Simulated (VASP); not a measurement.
Sm3O:

```
CELL_PARAMETERS angstrom
5.84415 0.00000 0.00000
-2.92208 5.06118 0.00000
0.00000 0.00000 3.61327
ATOMIC_POSITIONS crystal
Sm 0.50000 0.00000 0.00000
Sm 0.00000 0.50000 0.00000
Sm 0.50000 0.50000 0.00000
O 0.00000 0.00000 0.00000
```

The cell was built from a structure type or drawn by symmetry, and may not be a known phase.

- Program: VASP 6.6.1
- Task: relaxation of cell and atoms
- Functional: PBE
- Potentials or basis: VASP PAW PBE potentials, release 64 (Sm_3, O), 4f in core
- Cutoff: 600 eV
- k mesh: 3 × 3 × 6
- Occupations: gaussian, width 0.1 eV
- Spin: no spin polarisation

At the start: pressure -0.0 GPa; volume 26.72 Å³/atom.

Problem. How do energy, volume and symmetry change on relaxing?

Solution. Over 5 steps the energy falls by 8.0 meV/atom and the volume is 26.12 Å³/atom (-2.2 %); space group P6/mmm (No. 191, to 0.1 Å) before and after.

The path:
```tsv
step	energy change (eV)	largest force (eV/Å)	pressure (GPa)	volume (Å³)
1	0.0000	0.0000	-0.02	106.87
2	-0.0205	0.0000	-0.40	106.79
3	-0.0266	0.0000	-0.67	106.72
4	-0.0269	0.0000	-0.73	106.69
5	-0.0320	0.0000	-0.06	104.48
```

Final structure:
```
Sm O
1.0
     5.89596    0.00000    0.00000
    -2.94798    5.10605    0.00000
     0.00000    0.00000    3.47059
Sm O
3 1
Direct
  0.50000 0.00000 0.00000
  0.00000 0.50000 0.00000
  0.50000 0.50000 0.00000
  0.00000 0.00000 0.00000
```

Caveat: the k points lie up to 0.41 Å⁻¹ apart in the final cell, too coarse for converged energies and pressures of a metal; an odd number of electrons without spin polarisation forces a metal; a magnetic or distorted state may lie lower; the run has no spin polarisation.

The PBE cell relaxation behind this (4 atoms in its input) took 2 min on one MPI rank of Intel Xeon Platinum 8375C (Ice Lake). The command was `mpirun -np 1 vasp_std > vasp.out`. The host was shared, so the time is rough.
